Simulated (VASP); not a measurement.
# TaO3 in VASP: a series of runs, part 2 of 2

VASP 6.6.1. Earlier steps stand in the parts before.

## Step 3: Single point, PBE+D3(BJ), collinear spin

File INCAR:

```
PREC = Accurate ; ENCUT = 520
EDIFF = 1E-6 ; ISMEAR = 0
SIGMA = 0.1 ; LREAL = F
LASPH = T ; NELM = 200
ALGO = Normal ; ISIF = 2
LWAVE = F ; LCHARG = T
ISPIN = 2 ; MAGMOM = 0 0 0 2
LORBIT = 11 ; LMAXMIX = 4
LDIPOL = T ; IDIPOL = 3
DIPOL = 0.5 0.5 0.321 ; GGA = PE
IVDW = 12 ; LELF = T
LVHAR = T ; LVACPOTAV = T
NBANDS = 26 ; GGA_COMPAT = F
NELMDL = -8
```

File KPOINTS:

```
Automatic mesh
0
Gamma
  9 9 1
```

File POSCAR:

```
TaO3
1.0
    3.0283507987      0.0000000000      0.0000000000
   -1.5141753994      2.6226287233      0.0000000000
    0.0000000000      0.0000000000     19.2525760668
Ta O
1 3
Direct
    0.0000000000      0.0000000000      0.2662650450
    0.3333333333      0.6666666667      0.3247656856
    0.6666666667      0.3333333333      0.2077644044
    1.1111111111     -0.1111111111      0.4842248660
```

Potentials or basis: VASP PAW PBE potentials, release 64 (Ta_pv, O).

Launch:

```bash
> cat potpaw_PBE.64/Ta_pv/POTCAR potpaw_PBE.64/O/POTCAR > POTCAR
> mpirun -np 1 vasp_std > vasp.out
```

OUTCAR:

```text
PREC = Accurate
   ENCUT = 520
   EDIFF = 1E-6
   ISMEAR = 0
   LREAL = F
   LASPH = T
   NELM = 200
   ISIF = 2
   ISPIN = 2
   LORBIT = 11
   GGA = PE
   IVDW = 12
   NELMDL = -8
 IVDW          = 12

 ion  position               nearest neighbor table
   1  0.000  0.000  0.266-   3 2.08   2 2.08   3 2.08   2 2.08   3 2.08   2 2.08
   2  0.333  0.667  0.325-   1 2.08   1 2.08   1 2.08
   3  0.667  0.333  0.208-   1 2.08   1 2.08   1 2.08
   4  0.111  0.889  0.484-

  LATTYP: Found a hexagonal cell.
 ALAT       =     3.0283507987
 C/A-ratio  =     6.3574458002

  Lattice vectors:

 A1 = (   3.0283507987,   0.0000000000,   0.0000000000)
 A2 = (  -1.5141753994,   2.6226287233,   0.0000000000)
 A3 = (   0.0000000000,   0.0000000000,  19.2525760668)

Analysis of symmetry for initial positions (statically):
=====================================================================
 Subroutine PRICEL returns:
 Original cell was already a primitive cell.

 Routine SETGRP: Setting up the symmetry group for a
 hexagonal supercell.

 Subroutine GETGRP returns: Found  2 space group operations
 (whereof  2 operations were pure point group operations)
 out of a pool of 24 trial point group operations.

The static configuration has the point symmetry C_1h.

Analysis of symmetry for dynamics (positions and initial velocities):
=====================================================================
 Subroutine PRICEL returns:
 Original cell was already a primitive cell.

 Routine SETGRP: Setting up the symmetry group for a
 hexagonal supercell.

 Subroutine GETGRP returns: Found  2 space group operations
 (whereof  2 operations were pure point group operations)
 out of a pool of 24 trial point group operations.

The dynamic configuration has the point symmetry C_1h.

Analysis of structural, dynamic, and magnetic symmetry:
=====================================================================
 Subroutine PRICEL returns:
 Original cell was already a primitive cell.

 Routine SETGRP: Setting up the symmetry group for a
 hexagonal supercell.

 Subroutine GETGRP returns: Found  2 space group operations
 (whereof  2 operations were pure point group operations)
 out of a pool of 24 trial point group operations.

The overall configuration has the point symmetry C_1h.

 Subroutine INISYM returns: Found  2 space group operations
 (whereof  2 operations are pure point group operations),
 and found     1 'primitive' translations

----------------------------------------------------------------------------------------

                                     Primitive cell

  volume of cell :     152.9086

  direct lattice vectors                    reciprocal lattice vectors
     3.028350799  0.000000000  0.000000000     0.330212735  0.190648411  0.000000000
    -1.514175399  2.622628723  0.000000000     0.000000000  0.381296823  0.000000000
     0.000000000  0.000000000 19.252576067     0.000000000  0.000000000  0.051941101

  length of vectors
     3.028350799  3.028350799 19.252576067     0.381296823  0.381296823  0.051941101

  position of ions in fractional coordinates (direct lattice)
     0.000000000  0.000000000  0.266265045
     0.333333333  0.666666667  0.324765686
[... 82 lines left out ...]
   EDIFFG = 0.1E-04   stopping-criterion for IOM
   NSW    =      0    number of steps for IOM
   IBRION =     -1    ionic relax: 0-MD 1-quasi-New 2-CG
   NFREE  =      0    steps in history (QN), initial steepest desc. (CG)
   ISIF   =      2    stress and relaxation
   ISYM   =      2    0-nonsym 1-usesym 2-fastsym
   POTIM  = 0.5000    time-step for ionic-motion
   TEBEG  =    0.0;   TEEND  =   0.0 temperature during run
   PSTRESS=    0.0 pullay stress
   NELECT =      29.0000    total number of electrons
   NUPDOWN=      -1.0000    fix difference up-down
   EMIN   =  10.00;   EMAX   =-10.00  energy-range for DOS
   EFERMI =   0.00;   METHOD = LEGACY
   ISMEAR =     0;   SIGMA  =   0.10  broadening in eV -4-tet -1-fermi 0-gaus
   EFERMI_NEDOS =   21; number of points for ismear=-14 and -15
   IALGO  =     38    algorithm
   IMIX   =      4    mixing-type and parameters
     AMIX     =   0.40;   BMIX     =  1.00
     AMIX_MAG =   1.60;   BMIX_MAG =  1.00
  volume/ion in A,a.u.               =      38.23       257.97
  Fermi-wavevector in a.u.,A,eV,Ry     =   0.940582  1.777443 12.037012  0.884695
  Thomas-Fermi vector in A             =   2.068009
   LORBIT       =     11    0 simple, 1 ext, 2 COOP (PROOUT), +10 PAW based schemes
   GGA     = PE    functional components
   LHFCALC =     F    Hartree Fock is set to
   AEXX    =    0.0000 exact exchange contribution
   IVDW    =    12    specifies the selected vdW correction
   LEPSILON=     F    determine dielectric tensor
   LRPA    =     F    only Hartree local field effects (RPA)
 spin polarized calculation
 Gauss-broadening in eV      SIGMA  =   0.10
  energy-cutoff  :      520.00
  volume of cell :      152.91
 maximum number of plane-waves:      4199
   NGX = 11   NGY = 11   NGZ = 71

 dipolmoment           0.000000      0.000000     -0.165913 electrons x Angstroem

 number of electron      29.0000008 magnetization       1.9276083

 dipolmoment           0.000000      0.000000      0.092780 electrons x Angstroem

 Free energy of the ion-electron system (eV)
  ---------------------------------------------------
  ext. energy  EPLUGINS =         0.00000000
  ---------------------------------------------------
  free energy    TOTEN  =       -30.82760003 eV

  energy without entropy =      -30.81086693  energy(sigma->0) =      -30.81923348

 E-fermi :  -3.1009     XC(G=0):  -4.1763

 val. band max:       -3.1033736481   @ k =  -0.1111   0.2222   0.0000
 cond. band min:      -3.0795757243   @ k =   0.1111   0.1111   0.0000
 fundamental gap:      0.0237979238
 Fermi energy:        -3.1009281806

 spin component 1

 k-point     1 :       0.0000    0.0000    0.0000
  band No.  band energies     occupation
      1     -39.6524      1.00000
      2     -39.3442      1.00000
      3     -39.3439      1.00000
      4     -24.2360      1.00000
      5     -22.4590      1.00000
      6     -21.3760      1.00000
[... 685 lines left out ...]
     25       8.3265      0.00000
     26       8.5538      0.00000

 [... further k-points ...]

 spin component 2

 k-point     1 :       0.0000    0.0000    0.0000
  band No.  band energies     occupation
      1     -39.6624      1.00000
      2     -39.3575      1.00000
      3     -39.3572      1.00000
      4     -24.2391      1.00000
      5     -22.4599      1.00000
      6     -18.1346      1.00000
[... 685 lines left out ...]
     25       8.4425      0.00000
     26       8.6203      0.00000

 [... further k-points ...]

------------------------ aborting loop because EDIFF is reached ----------------------------------------

 Edisp (eV)   -0.48090

 E8    (eV) :    -0.2052

  FORCE on cell =-STRESS in cart. coord.  units (eV):
  Direction    XX          YY          ZZ          XY          YZ          ZX
  --------------------------------------------------------------------------------------
  -------------------------------------------------------------------------------------
  Total      -0.76718    -0.78171    -0.46233    -0.01258    -0.00202     0.00351
  in kB      -8.03851    -8.19075    -4.84435    -0.13185    -0.02117     0.03678
  external pressure =       -7.02 kB  Pullay stress =        0.00 kB

 VOLUME and BASIS-vectors are now :
 -----------------------------------------------------------------------------
  energy-cutoff  :      520.00
  volume of cell :      152.91
      direct lattice vectors                 reciprocal lattice vectors
     3.028350799  0.000000000  0.000000000     0.330212735  0.190648411  0.000000000
    -1.514175399  2.622628723  0.000000000     0.000000000  0.381296823  0.000000000
     0.000000000  0.000000000 19.252576067     0.000000000  0.000000000  0.051941101

 POSITION                                       TOTAL-FORCE (eV/Angst)
 -----------------------------------------------------------------------------------
      0.00000      0.00000      5.12629        -0.006443      0.003720      0.344953
     -0.00000      1.74842      6.25258        -0.003094      0.001786     -0.202435
      1.51418      0.87421      4.00000         0.006278     -0.003625     -0.082954
     -1.00945      2.33123      9.32258         0.003259     -0.001882     -0.059564
 -----------------------------------------------------------------------------------
    total drift:                               -0.000097      0.000056     -0.000490

  FREE ENERGIE OF THE ION-ELECTRON SYSTEM (eV)
  ---------------------------------------------------
  free  energy   TOTEN  =       -31.3084971393 eV

  energy  without entropy=      -31.2917640437  energy(sigma->0) =      -31.30013059

 vacuum level on the upper side and lower side of the slab         4.152         2.038

 total charge

# of ion       s       p       d       tot
------------------------------------------
    1        0.313   6.275   2.235   8.823
    2        1.577   3.444   0.000   5.021
    3        1.574   3.457   0.000   5.031
    4        1.627   2.913   0.000   4.540
--------------------------------------------------
tot          5.091  16.090   2.235  23.415

 magnetization (x)

# of ion       s       p       d       tot
------------------------------------------
    1       -0.000  -0.000  -0.018  -0.018
    2        0.000   0.001   0.000   0.001
    3       -0.000  -0.002   0.000  -0.002
    4        0.016   1.560   0.000   1.575
--------------------------------------------------
tot          0.015   1.559  -0.018   1.557
```

It took 13 min on 1 thread of Oxide Virtual Turin-like, shared host; peak memory 0.4 GiB.

What came out:

```
Free energy                                           : -31.3085 eV
Largest force                                         : 0.345 eV/Å
Net moment                                            : 1.93 μB per cell
Site moments                                          : Ta -0.02; O +0.00, -0.00, +1.57 μB
Valence electrons inside the program's atomic spheres : Ta 8.82; O 5.02, 5.03, 4.54
Dispersion energy per atom                            : -0.120 eV
```

Forces on the atoms (eV/Å):
```
Ta  -0.006  0.004  0.345
O   -0.003  0.002 -0.202
O    0.006 -0.004 -0.083
O    0.003 -0.002 -0.060
```

Caveat: spin-orbit coupling is left out, which moves the levels of the heavy elements.
